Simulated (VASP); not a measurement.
A run of VASP 6.6.1:

File INCAR:

```
  PREC = Accurate
  ENCUT = 520
  EDIFF = 1E-6
  ISMEAR = 0
  SIGMA = 0.05
  LREAL = F
  LASPH = T
  NELM = 150
  ALGO = Normal
  ISIF = 2
  LWAVE = F
  LCHARG = F
  ISPIN = 2
  MAGMOM = 0 0 0 0 0 0 2
  LORBIT = 11
  LDIPOL = T
  IDIPOL = 3
  DIPOL = 0.5 0.5 0.486
  GGA = PE
  IVDW = 12
  NBANDS = 27
```

The input KPOINTS:

```
Automatic mesh
0
Gamma
  12 12 1
```

File POSCAR:

```
C
1.0
    2.4656258795      0.0000000000      0.0000000000
   -1.2328129398      2.1341717714      0.0000000000
    0.0000000000      0.0000000000     25.7842703295
C
7
Direct
    0.6666996624      0.3333993247      0.3296583495
    0.3333003377      0.6666006753      0.3296583495
    0.3006325490      0.6012650980      0.4601421485
    0.9673118252      0.9346236503      0.4600146895
    0.5985820243      0.1971640487      0.5885586230
    0.2652159265      0.5304318530      0.5804374312
    0.5986025353      0.1972050707      0.6510514775
```

Potentials or basis: VASP PAW PBE potentials, release 64 (C).

The run is started by

```console
$ cat potpaw_PBE.64/C/POTCAR > POTCAR
$ mpirun -np 1 vasp_std > vasp.out
```

Hardware: 1 thread of AMD EPYC 7R43 64-Core Processor (Zen 3), with other jobs on the host.

Q: Estimate the wall time of this run.

A: Run time: 16 min on 1 thread of AMD EPYC 7R43 64-Core Processor (Zen 3) (shared host), peak memory 0.39 GiB. Counts: scf iterations 31, k points 43.
